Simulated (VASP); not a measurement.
Wanted: the native input for a VASP 6.6.1 run.

| Property | Result |
| --- | --- |
| Task | relaxation of cell and atoms |
| Functional | PBE |
| Potentials or basis | VASP PAW PBE potentials, release 64 (Pr_3, B), 4f in core |
| Cutoff | 500 eV |
| k mesh | 5 × 5 × 5 |
| Occupations | gaussian, width 0.2 eV |
| Spin | no spin polarisation |
| Dipole correction | no |
| Further INCAR settings | ALGO = Normal; EDIFF = 1e-07; IBRION = 2; EDIFFG = -0.08; NSW = 36; ISIF = 3 |

The structure of Pr2B lies in POSCAR:

```
Pr2B
1.0
    0.0000000000      3.4967857100      3.7074349900
    3.1741033900      0.0000000000      3.7074349900
    3.1741033900      3.4967857100      0.0000000000
Pr B
2 1
Direct
    0.7678648900      0.7678648900      0.2321351100
    0.2321351100      0.2321351100      0.7678648900
    0.5000000000      0.5000000000      0.5000000000
```

The cell was generated, and may not be a known phase.

These files were run (other wordings do the same):

INCAR

```
PREC = Accurate ; ENCUT = 500
EDIFF = 1E-7 ; ISMEAR = 0
SIGMA = 0.2 ; LREAL = False
LASPH = True ; NELM = 200
ALGO = Normal ; ISIF = 3
LWAVE = False ; LCHARG = False
GGA = PE ; IBRION = 2
NSW = 36 ; EDIFFG = -0.08
GGA_COMPAT = False ; NELMIN = 4
LMAXMIX = 6
```

KPOINTS

```
Automatic mesh
0
Gamma
  5 5 5
```

Potentials or basis: VASP PAW PBE potentials, release 64 (Pr_3, B), 4f in core.

Run with:

```console
$ cat potpaw_PBE.64/Pr_3/POTCAR potpaw_PBE.64/B/POTCAR > POTCAR
$ mpirun -np 1 vasp_std > vasp.out
```

It gave:

| Property | Result |
| --- | --- |
| Relaxed volume | 24.73 Å³/atom |
| Relaxed cell | a = 7.058 Å, b = 7.060 Å, c = 3.340 Å, α = 76.29°, β = 76.34°, γ = 27.37° |
| Space group after relaxing (to 0.1 Å) | I4/mmm (No. 139) |
| Energy gained by relaxing | 1709.2 meV/atom |
| Ionic steps | 31 |
| Pressure after relaxing | 0.0 GPa |
| Largest force after relaxing | 0.041 eV/Å |
| Band gap on the k mesh | zero (an odd number of electrons rules out a gap without spin polarisation) |

Caveat: a cell axis changed by over 15 % at a fixed basis, so the end point is rough; spin-orbit coupling is left out, which moves the levels of the heavy elements; the 4f electrons are frozen in the core, so they carry no moment and show no levels; the relaxation stopped at a loose force limit of 0.08 eV/Å, so its end isn't a converged minimum.

Run time: 18 min on 1 thread of Intel(R) Xeon(R) Platinum 8488C (Sapphire Rapids), on a shared host, peak memory 0.24 GiB.
